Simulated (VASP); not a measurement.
A run of VASP 6.6.1 is set up as follows.

File INCAR:

```
SYSTEM = Ga2N
PREC     = Accurate       ! precision mode
ENCUT    = 600            ! plane-wave cutoff, eV
EDIFF    = 1E-6           ! SCF threshold, eV
ISMEAR   = 0              ! smearing method
SIGMA    = 0.1            ! smearing width, eV
LREAL    = .False.        ! projectors in reciprocal space
LASPH    = .True.         ! aspherical terms in the spheres
NELM     = 120            ! most SCF steps
ALGO     = Normal         ! electronic algorithm
ISIF     = 2              ! what is computed and relaxed
LWAVE    = .False.        ! write WAVECAR
LCHARG   = .False.        ! write CHGCAR
GGA      = PE             ! functional
NBANDS   = 22             ! bands
GGA_COMPAT= .False.
```

The input KPOINTS:

```
Automatic mesh
0
Gamma
  6 6 6
  0 0 0
```

The input POSCAR:

```
Ga2N
1.0
    0.0000000000      3.0433669800      3.0433669800
    3.0433669800      0.0000000000      3.0433669800
    3.0433669800      3.0433669800      0.0000000000
Ga N
2 1
Direct
    0.2500000000      0.2500000000      0.2500000000
    0.7500000000      0.7500000000      0.7500000000
    0.5000000000      0.5000000000      0.5000000000
```

Potentials or basis: VASP PAW PBE potentials, release 64 (Ga_d, N).

Launch:

```bash
$ cat potpaw_PBE.64/Ga_d/POTCAR potpaw_PBE.64/N/POTCAR > POTCAR
$ mpirun -np 1 vasp_std > vasp.out
```

**Question.** Predict the band gap on the k mesh.

**Answer.** Zero (an odd number of electrons rules out a gap without spin polarisation).

**Question.** Estimate the pressure.

**Answer.** -9.5 GPa.

Caveat: the cell stands under tension.

The PBE single point behind this (3 atoms in its input) took 37 s of wall time on one MPI rank of Intel Xeon 8481C. The host was shared, so the time is rough.
